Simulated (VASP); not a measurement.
# ZrInSe3 in VASP: further runs

Runs on ZrInSe3. Level: PBE. Tasks: relaxation of cell and atoms, single point.

All numbers are computed with VASP 6.6.1; they aren't measurements. Logs are shortened: lines on timing, memory, paths and dates and some standing lists are left out, and cuts for length are marked.

**1. The cell of the first run**

The structure is cubic, space group Pm-3m (No. 221). The conventional cell has a = 5.328 Å, b = 5.328 Å, c = 5.328 Å, α = 90.00°, β = 90.00°, γ = 90.00°. Zr (site symmetry m-3m) has 6 Se at 2.66 Å within 3.5 Å. Within 4.9 Å of In (site symmetry m-3m) lie 12 Se at 3.77 Å and 8 Zr at 4.61 Å. Se (site symmetry 4/mmm) has 2 Zr at 2.66 Å within 3.5 Å.

The cell was generated, and may not be a known phase.

**2. Relaxation of cell and atoms, PBE**

INCAR

```
ALGO = Normal
EDIFF = 1E-7
EDIFFG = -0.08
ENCUT = 500
GGA = PE
GGA_COMPAT = False
IBRION = 2
ISIF = 3
ISMEAR = 0
LASPH = True
LCHARG = False
LREAL = False
LWAVE = False
NELM = 120
NELMIN = 4
NSW = 36
PREC = Accurate
SIGMA = 0.15
```

KPOINTS

```
k-points
0
Gamma
  2 2 2
```

POSCAR

```
ZrInSe3
1.0
    5.3283681000      0.0000000000      0.0000000000
    0.0000000000      5.3283681000      0.0000000000
    0.0000000000      0.0000000000      5.3283681000
Zr In Se
1 1 3
Direct
    0.5000000000      0.5000000000      0.5000000000
    0.0000000000      0.0000000000      0.0000000000
    0.0000000000      0.5000000000      0.5000000000
    0.5000000000      0.0000000000      0.5000000000
    0.5000000000      0.5000000000      0.0000000000
```

Potentials or basis: VASP PAW PBE potentials, release 64 (Zr_sv, In_d, Se).

The run is started by

```
> cat potpaw_PBE.64/Zr_sv/POTCAR potpaw_PBE.64/In_d/POTCAR potpaw_PBE.64/Se/POTCAR > POTCAR
> mpirun -np 1 vasp_std > vasp.out
```

OUTCAR:

```text
EDIFF = 1E-7
   EDIFFG = -0.08
   ENCUT = 500
   GGA = PE
   IBRION = 2
   ISIF = 3
   ISMEAR = 0
   LASPH = True
   LREAL = False
   NELM = 120
   NELMIN = 4
   NSW = 36
   PREC = Accurate

 ion  position               nearest neighbor table
   1  0.500  0.500  0.500-   3 2.66   4 2.66   5 2.66   5 2.66   4 2.66   3 2.66
   2  0.000  0.000  0.000-
   3  0.000  0.500  0.500-   1 2.66   1 2.66
   4  0.500  0.000  0.500-   1 2.66   1 2.66
   5  0.500  0.500  0.000-   1 2.66   1 2.66

  LATTYP: Found a simple cubic cell.
 ALAT       =     5.3283681000

  Lattice vectors:

 A1 = (   5.3283681000,   0.0000000000,   0.0000000000)
 A2 = (   0.0000000000,   5.3283681000,   0.0000000000)
 A3 = (   0.0000000000,   0.0000000000,   5.3283681000)

Analysis of symmetry for initial positions (statically):
=====================================================================
 Subroutine PRICEL returns:
 Original cell was already a primitive cell.

 Routine SETGRP: Setting up the symmetry group for a
 simple cubic supercell.

 Subroutine GETGRP returns: Found 48 space group operations
 (whereof 48 operations were pure point group operations)
 out of a pool of 48 trial point group operations.

The static configuration has the point symmetry O_h .

Analysis of symmetry for dynamics (positions and initial velocities):
=====================================================================
 Subroutine PRICEL returns:
 Original cell was already a primitive cell.

 Routine SETGRP: Setting up the symmetry group for a
 simple cubic supercell.

 Subroutine GETGRP returns: Found 48 space group operations
 (whereof 48 operations were pure point group operations)
 out of a pool of 48 trial point group operations.

The dynamic configuration has the point symmetry O_h .

 Subroutine INISYM returns: Found 48 space group operations
 (whereof 48 operations are pure point group operations),
 and found     1 'primitive' translations

----------------------------------------------------------------------------------------

                                     Primitive cell

  volume of cell :     151.2804

  direct lattice vectors                    reciprocal lattice vectors
     5.328368100  0.000000000  0.000000000     0.187674722  0.000000000  0.000000000
     0.000000000  5.328368100  0.000000000     0.000000000  0.187674722  0.000000000
[... 72 lines left out ...]
   EDIFFG = -.8E-01   stopping-criterion for IOM
   NSW    =     36    number of steps for IOM
   IBRION =      2    ionic relax: 0-MD 1-quasi-New 2-CG
   NFREE  =      1    steps in history (QN), initial steepest desc. (CG)
   ISIF   =      3    stress and relaxation
   ISYM   =      2    0-nonsym 1-usesym 2-fastsym
   POTIM  = 0.5000    time-step for ionic-motion
   TEBEG  =    0.0;   TEEND  =   0.0 temperature during run
   PSTRESS=    0.0 pullay stress
   NELECT =      43.0000    total number of electrons
   NUPDOWN=      -1.0000    fix difference up-down
   EMIN   =  10.00;   EMAX   =-10.00  energy-range for DOS
   EFERMI =   0.00;   METHOD = LEGACY
   ISMEAR =     0;   SIGMA  =   0.15  broadening in eV -4-tet -1-fermi 0-gaus
   EFERMI_NEDOS =   21; number of points for ismear=-14 and -15
   IALGO  =     38    algorithm
   IMIX   =      4    mixing-type and parameters
     AMIX     =   0.40;   BMIX     =  1.00
     AMIX_MAG =   1.60;   BMIX_MAG =  1.00
  volume/ion in A,a.u.               =      30.26       204.18
  Fermi-wavevector in a.u.,A,eV,Ry     =   1.076391  2.034084 15.763952  1.158618
  Thomas-Fermi vector in A             =   2.212274
   LORBIT       =      0    0 simple, 1 ext, 2 COOP (PROOUT), +10 PAW based schemes
   GGA     = PE    functional components
   LHFCALC =     F    Hartree Fock is set to
   AEXX    =    0.0000 exact exchange contribution
   IVDW    =     0    specifies the selected vdW correction
   LEPSILON=     F    determine dielectric tensor
   LRPA    =     F    only Hartree local field effects (RPA)
 conjugate gradient relaxation of ions
 non-spin polarized calculation
 Gauss-broadening in eV      SIGMA  =   0.15
  energy-cutoff  :      500.00
  volume of cell :      151.28
 maximum number of plane-waves:      3887
 NGX is ok and might be reduce to    40

 number of electron      43.0000004 magnetization

 Free energy of the ion-electron system (eV)
  ---------------------------------------------------
  ext. energy  EPLUGINS =         0.00000000
  ---------------------------------------------------
  free energy    TOTEN  =       -24.30504958 eV

  energy without entropy =      -24.23444050  energy(sigma->0) =      -24.26974504

 E-fermi :   3.3452     XC(G=0):  -8.8692

 val. band max:        2.7930740508   @ k =   0.5000   0.0000   0.0000
 cond. band min:       3.4008076856   @ k =   0.5000   0.5000   0.0000
 fundamental gap:      0.6077336348
 Fermi energy:         3.3451617925

 k-point     1 :       0.0000    0.0000    0.0000
  band No.  band energies     occupation
      1     -46.7974      2.00000
      2     -24.7887      2.00000
      3     -24.7887      2.00000
      4     -24.7887      2.00000
      5     -10.7036      2.00000
      6     -10.7036      2.00000
[... 101 lines left out ...]
     24       5.4019      0.00000
     25       5.4019      0.00000

------------------------ aborting loop because EDIFF is reached ----------------------------------------

  FORCE on cell =-STRESS in cart. coord.  units (eV):
  Direction    XX          YY          ZZ          XY          YZ          ZX
  --------------------------------------------------------------------------------------
  -------------------------------------------------------------------------------------
  Total       -0.3821288     -0.3821288     -0.3821288     -0.0000000     -0.0000000      0.0000000
  in kB       -4.0470421     -4.0470421     -4.0470421     -0.0000000     -0.0000000      0.0000000
  external PRESSURE =      -4.0470421 kB  Pullay stress =       0.0000000 kB

 VOLUME and BASIS-vectors are now :
 -----------------------------------------------------------------------------
  energy-cutoff  :      500.00
  volume of cell :      151.28
      direct lattice vectors                 reciprocal lattice vectors
     5.328368100  0.000000000  0.000000000     0.187674722  0.000000000  0.000000000
     0.000000000  5.328368100  0.000000000     0.000000000  0.187674722  0.000000000
     0.000000000  0.000000000  5.328368100     0.000000000  0.000000000  0.187674722

 POSITION                                       TOTAL-FORCE (eV/Angst)
 -----------------------------------------------------------------------------------
      2.66418      2.66418      2.66418         0.000000      0.000000      0.000000
      0.00000      0.00000      0.00000         0.000000      0.000000      0.000000
      0.00000      2.66418      2.66418         0.000000      0.000000      0.000000
      2.66418      0.00000      2.66418         0.000000      0.000000      0.000000
      2.66418      2.66418      0.00000         0.000000      0.000000      0.000000
 -----------------------------------------------------------------------------------
    total drift:                                0.000000      0.000000     -0.000000

  FREE ENERGIE OF THE ION-ELECTRON SYSTEM (eV)
  ---------------------------------------------------
  free  energy   TOTEN  =       -24.3050495832 eV

  energy  without entropy=      -24.2344405049  energy(sigma->0) =      -24.26974504

 reached required accuracy - stopping structural energy minimisation
```

OSZICAR:

```text
N       E                     dE             d eps       ncg     rms          rms(c)
DAV:   1     0.419621295796E+03    0.41962E+03   -0.18830E+04   200   0.161E+03
DAV:   2     0.190973013282E+02   -0.40052E+03   -0.39436E+03   233   0.426E+02
DAV:   3    -0.237765341369E+02   -0.42874E+02   -0.42475E+02   327   0.132E+02
DAV:   4    -0.265098131711E+02   -0.27333E+01   -0.27232E+01   286   0.288E+01
DAV:   5    -0.266425142603E+02   -0.13270E+00   -0.13267E+00   335   0.483E+00    0.126E+01
DAV:   6    -0.243519746609E+02    0.22905E+01   -0.79810E+00   228   0.169E+01    0.474E+00
DAV:   7    -0.243469482542E+02    0.50264E-02   -0.97571E-01   302   0.473E+00    0.247E+00
DAV:   8    -0.245156312300E+02   -0.16868E+00   -0.13827E+00   237   0.473E+00    0.233E+00
DAV:   9    -0.243245793380E+02    0.19105E+00   -0.44534E-01   220   0.295E+00    0.747E-01
DAV:  10    -0.243047777581E+02    0.19802E-01   -0.12673E-01   286   0.132E+00    0.319E-01
DAV:  11    -0.243072650794E+02   -0.24873E-02   -0.16145E-02   246   0.618E-01    0.269E-01
DAV:  12    -0.243057135427E+02    0.15515E-02   -0.13911E-02   236   0.431E-01    0.161E-01
DAV:  13    -0.243052018790E+02    0.51166E-03   -0.80951E-04   288   0.134E-01    0.807E-02
DAV:  14    -0.243050483620E+02    0.15352E-03   -0.41710E-04   245   0.788E-02    0.813E-03
DAV:  15    -0.243050497605E+02   -0.13985E-05   -0.12879E-05   328   0.200E-02    0.301E-03
DAV:  16    -0.243050496279E+02    0.13255E-06   -0.60276E-07   222   0.436E-03    0.167E-03
DAV:  17    -0.243050495832E+02    0.44697E-07   -0.11600E-07   182   0.202E-03
   1 F= -.24305050E+02 E0= -.24269745E+02  d E =-.243050E+02
```

CONTCAR:

```text
ZrInSe3
   1.00000000000000
     5.3283680999999996    0.0000000000000000    0.0000000000000000
     0.0000000000000000    5.3283680999999996    0.0000000000000000
     0.0000000000000000    0.0000000000000000    5.3283680999999996
  Zr              In              Se
     1     1     3
Direct
     0.5000000000000000    0.5000000000000000    0.5000000000000000
     0.0000000000000000    0.0000000000000000    0.0000000000000000
     0.0000000000000000    0.5000000000000000    0.5000000000000000
     0.5000000000000000    0.0000000000000000    0.5000000000000000
     0.5000000000000000    0.5000000000000000    0.0000000000000000

  0.00000000E+00  0.00000000E+00  0.00000000E+00
  0.00000000E+00  0.00000000E+00  0.00000000E+00
  0.00000000E+00  0.00000000E+00  0.00000000E+00
  0.00000000E+00  0.00000000E+00  0.00000000E+00
  0.00000000E+00  0.00000000E+00  0.00000000E+00
```

Run time: 36 s. Hardware: 1 thread of Intel Xeon (Emerald Rapids), shared host; peak memory 0.24 GiB.

Results:

```yaml
Free_energy: -24.3050 eV
Pressure_after_relaxing: -0.4 GPa
Band_gap_on_the_k_mesh: zero (an odd number of electrons rules out a gap without spin polarisation)
```

Final structure:
```
CELL_PARAMETERS angstrom
5.32837 0.00000 0.00000
0.00000 5.32837 0.00000
0.00000 0.00000 5.32837
ATOMIC_POSITIONS crystal
Zr 0.50000 0.50000 0.50000
In 0.00000 0.00000 0.00000
Se 0.00000 0.50000 0.50000
Se 0.50000 0.00000 0.50000
Se 0.50000 0.50000 0.00000
```

Levels at points of the mesh, in eV from the Fermi level:
| k point | band 17 | band 18 | band 19 | band 20 | band 21 | band 22 | band 23 | band 24 | band 25 |
| --- | --- | --- | --- | --- | --- | --- | --- | --- | --- |
| (0.00, 0.00, 0.00) | -1.06 | -1.06 | -1.06 | -0.66 | -0.66 | -0.66 | 0.15 | 0.15 | 0.15 |
| (0.50, 0.00, 0.00) | -2.51 | -2.51 | -1.39 | -0.69 | -0.69 | -0.55 | 0.19 | 1.80 | 1.97 |
| (0.50, 0.50, 0.00) | -2.34 | -2.20 | -2.06 | -2.06 | -1.84 | 0.06 | 2.13 | 2.13 | 2.31 |
| (0.50, 0.50, 0.50) | -3.72 | -3.72 | -3.54 | 0.07 | 0.07 | 0.07 | 2.06 | 2.06 | 2.06 |

Caveat: the k points lie up to 0.59 Å⁻¹ apart in the final cell, too coarse for converged energies and pressures of a metal; the relaxation stopped at its first step, so nothing moved; the highest band is partly filled, so the run has too few bands; spin-orbit coupling is left out, which moves the levels of the heavy elements; an odd number of electrons without spin polarisation forces a metal; a magnetic or distorted state may lie lower.

**3. Single point, PBE**

This run uses another cell than the first one, of 27.48 Å³/atom.

INCAR

```
PREC = Accurate ; ENCUT = 500
EDIFF = 1E-6 ; ISMEAR = 0
SIGMA = 0.15 ; LREAL = False
LASPH = True ; NELM = 120
ALGO = Normal ; ISIF = 2
LWAVE = False ; LCHARG = False
GGA = PE ; NBANDS = 30
GGA_COMPAT = False
```

KPOINTS

```
Automatic mesh
0
Gamma
  3 3 3
```

POSCAR

```
ZrInSe3
1.0
    5.1596743917      0.0000000000      0.0000000000
    0.0000000000      5.1596743917      0.0000000000
    0.0000000000      0.0000000000      5.1614587500
Zr In Se
1 1 3
Direct
    0.0000000000      0.0000000000      0.0000000000
    0.5000000000      0.5000000000      0.5000000000
    0.5000000000      0.5000000000      0.0000000000
    0.5000000000      0.0000000000      0.5000000000
    0.0000000000      0.5000000000      0.5000000000
```

Potentials or basis: VASP PAW PBE potentials, release 64 (Zr_sv, In_d, Se).

The run is started by

```
> cat potpaw_PBE.64/Zr_sv/POTCAR potpaw_PBE.64/In_d/POTCAR potpaw_PBE.64/Se/POTCAR > POTCAR
> mpirun -np 1 vasp_std > vasp.out
```

Run time: 32 s. Hardware: 1 thread of Intel Xeon 8481C, shared host; peak memory 0.24 GiB.

The run converged. Its results:

```
Free energy            : -20.0638 eV
Pressure               : -0.5 GPa
Band gap on the k mesh : zero (an odd number of electrons rules out a gap without spin polarisation)
```

Levels at points of the mesh, in eV from the Fermi level:
| k point | band 18 | band 19 | band 20 | band 21 | band 22 | band 23 | band 24 | band 25 |
| --- | --- | --- | --- | --- | --- | --- | --- | --- |
| (0.00, 0.00, 0.00) | -1.35 | -1.35 | -1.07 | -1.07 | -1.07 | -0.22 | -0.22 | -0.02 |

Caveat: the k points lie up to 0.41 Å⁻¹ apart, too coarse for converged energies and pressures of a metal; spin-orbit coupling is left out, which moves the levels of the heavy elements; an odd number of electrons without spin polarisation forces a metal; a magnetic or distorted state may lie lower.

The gap in the log of VASP goes by the Fermi energy; the results here count the filled bands.